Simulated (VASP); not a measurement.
# SiC (P6_3mc) in VASP: further runs

SiC is run at these levels: PBE; tasks: single point.

All numbers are computed with VASP 6.6.1; they aren't measurements. Logs are shortened: lines on timing, memory, paths and dates and some standing lists are left out, and cuts for length are marked.

## (1) The cell of the first run

It takes space group P6_3mc (No. 186, hexagonal). Conventional cell: a = 3.076 Å, b = 3.076 Å, c = 5.048 Å, α = 90.00°, β = 90.00°, γ = 120.00°. Si (site symmetry 3m) has 4 C at 1.87 to 1.94 Å within 2.5 Å. C (site symmetry 3m) has 4 Si at 1.87 to 1.94 Å within 2.5 Å.

## (2) Single point, PBE

Contents of INCAR:

```
SYSTEM = SiC
PREC     = Accurate       ! precision mode
ENCUT    = 600            ! plane-wave cutoff, eV
EDIFF    = 1E-6           ! SCF threshold, eV
ISMEAR   = 0              ! smearing method
SIGMA    = 0.15           ! smearing width, eV
LREAL    = .FALSE.        ! projectors in reciprocal space
LASPH    = .TRUE.         ! aspherical terms in the spheres
NELM     = 120            ! most SCF steps
ALGO     = Normal         ! electronic algorithm
ISIF     = 2              ! what is computed and relaxed
LWAVE    = .FALSE.        ! write WAVECAR
LCHARG   = .FALSE.        ! write CHGCAR
GGA      = PE             ! functional
NBANDS   = 16             ! bands
GGA_COMPAT= .FALSE.
```

Contents of KPOINTS:

```
regular mesh
0
G
  11 11 6
  0 0 0
```

Contents of POSCAR:

```
SiC
1.0
    3.0759982100      0.0000000000      0.0000000000
   -1.5379991000      2.6638925900      0.0000000000
    0.0000000000      0.0000000000      5.0480000000
Si C
2 2
Direct
    0.3333333300      0.6666666700      0.0000000000
    0.6666666700      0.3333333300      0.5000000000
    0.3333333300      0.6666666700      0.3850000000
    0.6666666700      0.3333333300      0.8850000000
```

Potentials or basis: VASP PAW PBE potentials, release 64 (Si, C).

Launch:

```bash
> cat potpaw_PBE.64/Si/POTCAR potpaw_PBE.64/C/POTCAR > POTCAR
> mpirun -np 1 vasp_std > vasp.out
```

OUTCAR:

```text
SYSTEM = SiC
   PREC = Accurate
   ENCUT = 600
   EDIFF = 1E-6
   ISMEAR = 0
   LREAL = .FALSE.
   LASPH = .TRUE.
   NELM = 120
   ISIF = 2
   GGA = PE

 ion  position               nearest neighbor table
   1  0.333  0.667  0.000-   4 1.87   4 1.87   4 1.87   3 1.94   2 3.09   2 3.09   2 3.09   2 3.09
                             2 3.09   2 3.09
   2  0.667  0.333  0.500-   3 1.87   3 1.87   3 1.87   4 1.94   1 3.09   1 3.09   1 3.09   1 3.09
                             1 3.09   1 3.09
   3  0.333  0.667  0.385-   2 1.87   2 1.87   2 1.87   1 1.94
   4  0.667  0.333  0.885-   1 1.87   1 1.87   1 1.87   2 1.94

  LATTYP: Found a hexagonal cell.
 ALAT       =     3.0759982100
 C/A-ratio  =     1.6410932827

  Lattice vectors:

 A1 = (   3.0759982100,   0.0000000000,   0.0000000000)
 A2 = (  -1.5379991000,   2.6638925900,   0.0000000000)
 A3 = (   0.0000000000,   0.0000000000,   5.0480000000)

Analysis of symmetry for initial positions (statically):
=====================================================================
 Subroutine PRICEL returns:
 Original cell was already a primitive cell.

 Routine SETGRP: Setting up the symmetry group for a
 hexagonal supercell.

 Subroutine GETGRP returns: Found 12 space group operations
 (whereof  6 operations were pure point group operations)
 out of a pool of 24 trial point group operations.

The static configuration has the point symmetry C_3v.
 The point group associated with its full space group is C_6v.

Analysis of symmetry for dynamics (positions and initial velocities):
=====================================================================
 Subroutine PRICEL returns:
 Original cell was already a primitive cell.

 Routine SETGRP: Setting up the symmetry group for a
 hexagonal supercell.

 Subroutine GETGRP returns: Found 12 space group operations
 (whereof  6 operations were pure point group operations)
 out of a pool of 24 trial point group operations.

The dynamic configuration has the point symmetry C_3v.
 The point group associated with its full space group is C_6v.

 Subroutine INISYM returns: Found 12 space group operations
 (whereof  6 operations are pure point group operations),
 and found     1 'primitive' translations

----------------------------------------------------------------------------------------

                                     Primitive cell

  volume of cell :      41.3640

  direct lattice vectors                    reciprocal lattice vectors
     3.075998210  0.000000000  0.000000000     0.325097718  0.187695255  0.000000000
    -1.537999100  2.663892590  0.000000000     0.000000000  0.375390511  0.000000000
     0.000000000  0.000000000  5.048000000     0.000000000  0.000000000  0.198098257

  length of vectors
     3.075998210  3.075998206  5.048000000     0.375390510  0.375390511  0.198098257

  position of ions in fractional coordinates (direct lattice)
     0.333333330  0.666666670  0.000000000
     0.666666670  0.333333330  0.500000000
     0.333333330  0.666666670  0.385000000
     0.666666670  0.333333330  0.885000000

  ion indices of the primitive-cell ions
   primitive index   ion index
                 1           1
                 2           2
                 3           3
                 4           4

----------------------------------------------------------------------------------------

 KPOINTS: regular mesh

Automatic generation of k-mesh.
 Grid dimensions read from file:
 generate k-points for:   11   11    6

 Generating k-lattice:

  Cartesian coordinates                     Fractional coordinates (reciprocal lattice)
     0.029554338  0.017063205  0.000000000     0.090909091  0.000000000  0.000000000
     0.000000000  0.034126410  0.000000000     0.000000000  0.090909091  0.000000000
     0.000000000  0.000000000  0.033016376     0.000000000  0.000000000  0.166666667

  Length of vectors
     0.034126410  0.034126410  0.033016376

  Shift w.r.t. Gamma in fractional coordinates (k-lattice)
     0.000000000  0.000000000  0.000000000

 Subroutine IBZKPT returns following result:
 ===========================================

 Found     64 irreducible k-points:

 Following reciprocal coordinates:
            Coordinates               Weight
  0.000000  0.000000  0.000000      1.000000
  0.090909  0.000000  0.000000      6.000000
  0.181818  0.000000  0.000000      6.000000
  0.272727  0.000000  0.000000      6.000000
  0.363636  0.000000  0.000000      6.000000
  0.454545  0.000000  0.000000      6.000000
[... 16 lines left out ...]
  0.090909  0.090909  0.166667     12.000000
  0.181818  0.090909  0.166667     24.000000
 [... further k-points ...]
   k-points           NKPTS =     64   k-points in BZ     NKDIM =     64   number of bands    NBANDS=     16
   number of dos      NEDOS =    301   number of ions     NIONS =      4
   total plane-waves  NPLWV =  31360
   dimension x,y,z NGX =    28 NGY =   28 NGZ =   40
   dimension x,y,z NGXF=    56 NGYF=   56 NGZF=   80
   ions per type =               2   2
   NGX,Y,Z   is equivalent  to a cutoff of  15.13, 15.13, 13.17 a.u.
   NGXF,Y,Z  is equivalent  to a cutoff of  30.27, 30.27, 26.35 a.u.
 SYSTEM =  SiC
   PREC   = accura    normal or accurate (medium, high low for compatibility)
   ISTART =      0    job   : 0-new  1-cont  2-samecut
   ICHARG =      2    charge: 1-file 2-atom 10-const
   ISPIN  =      1    spin polarized calculation?
   LNONCOLLINEAR =      F non collinear calculations
   LSORBIT =      F    spin-orbit coupling
   LASPH  =      T    aspherical Exc in radial PAW
   ENCUT  =  600.0 eV  44.10 Ry    6.64 a.u.   6.14  6.14 10.08*2*pi/ulx,y,z
   NELM   =    120;   NELMIN=  2; NELMDL= -5     # of ELM steps
   EDIFF  = 0.1E-05   stopping-criterion for ELM
   LREAL  =      F    real-space projection
[... 7 lines left out ...]
   TEBEG  =    0.0;   TEEND  =   0.0 temperature during run
   PSTRESS=    0.0 pullay stress
   NELECT =      16.0000    total number of electrons
   NUPDOWN=      -1.0000    fix difference up-down
   EMIN   =  10.00;   EMAX   =-10.00  energy-range for DOS
   EFERMI =   0.00;   METHOD = LEGACY
   ISMEAR =     0;   SIGMA  =   0.15  broadening in eV -4-tet -1-fermi 0-gaus
   EFERMI_NEDOS =   21; number of points for ismear=-14 and -15
   IALGO  =     38    algorithm
   IMIX   =      4    mixing-type and parameters
     AMIX     =   0.40;   BMIX     =  1.00
     AMIX_MAG =   1.60;   BMIX_MAG =  1.00
  volume/ion in A,a.u.               =      10.34        69.78
  Fermi-wavevector in a.u.,A,eV,Ry     =   1.192818  2.254099 19.358564  1.422814
  Thomas-Fermi vector in A             =   2.328847
   LORBIT       =      0    0 simple, 1 ext, 2 COOP (PROOUT), +10 PAW based schemes
   GGA     = PE    functional components
   LHFCALC =     F    Hartree Fock is set to
   AEXX    =    0.0000 exact exchange contribution
   IVDW    =     0    specifies the selected vdW correction
   LEPSILON=     F    determine dielectric tensor
   LRPA    =     F    only Hartree local field effects (RPA)
 non-spin polarized calculation
 Gauss-broadening in eV      SIGMA  =   0.15
  energy-cutoff  :      600.00
  volume of cell :       41.36
 maximum number of plane-waves:      1398
 NGX is ok and might be reduce to    28

 number of electron      16.0000001 magnetization

 Free energy of the ion-electron system (eV)
  ---------------------------------------------------
  ext. energy  EPLUGINS =         0.00000000
  ---------------------------------------------------
  free energy    TOTEN  =       -30.07013021 eV

  energy without entropy =      -30.07013021  energy(sigma->0) =      -30.07013021

 E-fermi :   9.0855     XC(G=0): -11.3485

 val. band max:        8.4089484616   @ k =   0.0000   0.0000   0.0000
 cond. band min:      10.8684046850   @ k =   0.3636   0.2727   0.0000
 fundamental gap:      2.4594562234
 Fermi energy:         9.0855036689

 k-point     1 :       0.0000    0.0000    0.0000
  band No.  band energies     occupation
      1      -7.3156      2.00000
      2      -3.8135      2.00000
      3      -0.2836      2.00000
      4       6.8527      2.00000
      5       6.8527      2.00000
      6       8.1332      2.00000
[... 8 lines left out ...]
     15      17.1130      0.00000
     16      19.7515      0.00000

 k-point     2 :       0.0909    0.0000    0.0000
  band No.  band energies     occupation
      1      -7.1720      2.00000
      2      -3.6902      2.00000
      3      -0.1502      2.00000
      4       6.0625      2.00000
      5       6.6092      2.00000
      6       7.6023      2.00000
[... 8 lines left out ...]
     15      17.4824      0.00000
     16      18.6063      0.00000

 k-point     3 :       0.1818    0.0000    0.0000
  band No.  band energies     occupation
      1      -6.7458      2.00000
      2      -3.3328      2.00000
      3       0.2364      2.00000
      4       4.3993      2.00000
      5       6.0784      2.00000
      6       6.3327      2.00000
[... 8 lines left out ...]
     15      17.7050      0.00000
     16      18.2520      0.00000

 k-point     4 :       0.2727    0.0000    0.0000
  band No.  band energies     occupation
      1      -6.0535      2.00000
      2      -2.7968      2.00000
      3       0.7875      2.00000
      4       2.6828      2.00000
      5       4.8021      2.00000
      6       5.5321      2.00000
[... 8 lines left out ...]
     15      18.4129      0.00000
     16      19.3347      0.00000

 k-point     5 :       0.3636    0.0000    0.0000
  band No.  band energies     occupation
      1      -5.1414      2.00000
      2      -2.2923      2.00000
      3       0.7058      2.00000
      4       2.1159      2.00000
      5       3.3034      2.00000
      6       5.1159      2.00000
[... 8 lines left out ...]
     15      19.3145      0.00000
     16      20.1691      0.00000

 k-point     6 :       0.4545    0.0000    0.0000
  band No.  band energies     occupation
      1      -4.1962      2.00000
      2      -2.3936      2.00000
      3       0.3722      2.00000
      4       2.0730      2.00000
      5       2.8319      2.00000
      6       4.8952      2.00000
[... 8 lines left out ...]
     15      18.7853      0.00000
     16      20.5368      0.00000
[... 267 lines left out ...]
 k-point    21 :       0.3636    0.0000    0.1667
  band No.  band energies     occupation
      1      -5.0160      2.00000
      2      -2.6140      2.00000
      3       0.6411      2.00000
      4       2.7004      2.00000
      5       3.0070      2.00000
      6       5.2165      2.00000
[... 8 lines left out ...]
     15      19.6648      0.00000
     16      20.6743      0.00000

 k-point    22 :       0.4545    0.0000    0.1667
  band No.  band energies     occupation
      1      -4.0822      2.00000
      2      -2.4613      2.00000
      3       0.0594      2.00000
      4       1.6375      2.00000
      5       3.4912      2.00000
      6       4.9975      2.00000
[... 8 lines left out ...]
     15      20.0320      0.00000
     16      21.4611      0.00000

 k-point    23 :       0.0909    0.0909    0.1667
  band No.  band energies     occupation
      1      -6.7531      2.00000
      2      -3.9491      2.00000
      3       0.8134      2.00000
      4       5.1159      2.00000
      5       5.9785      2.00000
      6       6.6362      2.00000
[... 8 lines left out ...]
     15      17.9907      0.00000
     16      18.7314      0.00000

 k-point    24 :       0.1818    0.0909    0.1667
  band No.  band energies     occupation
      1      -6.1950      2.00000
      2      -3.4669      2.00000
      3       1.2013      2.00000
      4       3.6503      2.00000
      5       4.8862      2.00000
      6       5.6797      2.00000
[... 8 lines left out ...]
     15      18.3471      0.00000
     16      19.0430      0.00000

 [... further k-points ...]

------------------------ aborting loop because EDIFF is reached ----------------------------------------

  FORCE on cell =-STRESS in cart. coord.  units (eV):
  Direction    XX          YY          ZZ          XY          YZ          ZX
  --------------------------------------------------------------------------------------
  -------------------------------------------------------------------------------------
  Total        1.3201231      1.3201231      0.0717124      0.0000000      0.0000000     -0.0000000
  in kB       51.1331880     51.1331879      2.7776833      0.0000001      0.0000000     -0.0000000
  external PRESSURE =      35.0146864 kB  Pullay stress =       0.0000000 kB

 VOLUME and BASIS-vectors are now :
 -----------------------------------------------------------------------------
  energy-cutoff  :      600.00
  volume of cell :       41.36
      direct lattice vectors                 reciprocal lattice vectors
     3.075998210  0.000000000  0.000000000     0.325097718  0.187695255  0.000000000
    -1.537999100  2.663892590  0.000000000     0.000000000  0.375390511  0.000000000
     0.000000000  0.000000000  5.048000000     0.000000000  0.000000000  0.198098257

 POSITION                                       TOTAL-FORCE (eV/Angst)
 -----------------------------------------------------------------------------------
     -0.00000      1.77593      0.00000        -0.000000     -0.000000      0.752553
      1.53800      0.88796      2.52400        -0.000000      0.000000      0.752553
     -0.00000      1.77593      1.94348        -0.000000     -0.000000     -0.752553
      1.53800      0.88796      4.46748         0.000000      0.000000     -0.752553
 -----------------------------------------------------------------------------------
    total drift:                               -0.000004      0.000002     -0.000159

  FREE ENERGIE OF THE ION-ELECTRON SYSTEM (eV)
  ---------------------------------------------------
  free  energy   TOTEN  =       -30.0701302051 eV

  energy  without entropy=      -30.0701302051  energy(sigma->0) =      -30.07013021
```

It took 29 s on 1 thread of Intel Xeon 8481C, shared host; peak memory 0.2 GiB.

What came out:

| Quantity | Value |
| --- | --- |
| Free energy | -30.0701 eV |
| Pressure | 3.5 GPa |
| Largest force | 0.753 eV/Å |
| Band gap on the k mesh | 2.46 eV (least direct gap 4.10 eV) |

Forces on the atoms (eV/Å):
```
Si   0.000  0.000  0.753
Si   0.000  0.000  0.753
C    0.000  0.000 -0.753
C    0.000  0.000 -0.753
```

Caveat: the cell stands under pressure. A k mesh can miss the band edges.

## (3) Single point, PBE

Contents of INCAR:

```
SYSTEM = SiC
PREC = Accurate
ENCUT = 600
EDIFF = 1E-6
ISMEAR = 0
SIGMA = 0.05
LREAL = .False.
LASPH = .True.
NELM = 120
ALGO = Normal
ISIF = 2
LWAVE = .False.
LCHARG = .False.
GGA = PE
NBANDS = 16
GGA_COMPAT = .False.
```

Contents of KPOINTS:

```
Automatic mesh
0
Gamma
  11 11 6
  0 0 0
```

POSCAR is that of step 2.

Potentials or basis: VASP PAW PBE potentials, release 64 (Si, C).

Launch:

```bash
> cat potpaw_PBE.64/Si/POTCAR potpaw_PBE.64/C/POTCAR > POTCAR
> mpirun -np 1 vasp_std > vasp.out
```

Run time: 40 s. Hardware: 1 thread of Intel Xeon 8481C, shared host; peak memory 0.2 GiB.

Results (log left out):

- Free energy: -30.0701 eV
- Pressure: 3.5 GPa
- Largest force: 0.753 eV/Å
- Band gap on the k mesh: 2.46 eV (least direct gap 4.10 eV)

Forces in eV/Å, atoms in the order of the input:
```
Si   0.000  0.000  0.753
Si   0.000  0.000  0.753
C    0.000  0.000 -0.753
C    0.000  0.000 -0.753
```

Stress tensor (GPa, compression positive):
```
5.11 0.00 0.00
0.00 5.11 0.00
0.00 0.00 0.28
```

Levels at points of the mesh, in eV from the valence-band top:
| k point | band 6 | band 7 | band 8 | band 9 | band 10 | band 11 |
| --- | --- | --- | --- | --- | --- | --- |
| (0.00, 0.00, 0.00) | -0.28 | -0.28 | 0.00 | 4.63 | 6.03 | 6.51 |
| (0.00, 0.00, 0.50) | -0.97 | -0.97 | -0.97 | 5.71 | 5.71 | 7.17 |

Caveat: the cell stands under pressure. Expect the measured gap to be larger: semilocal functionals such as PBE lack the derivative discontinuity.
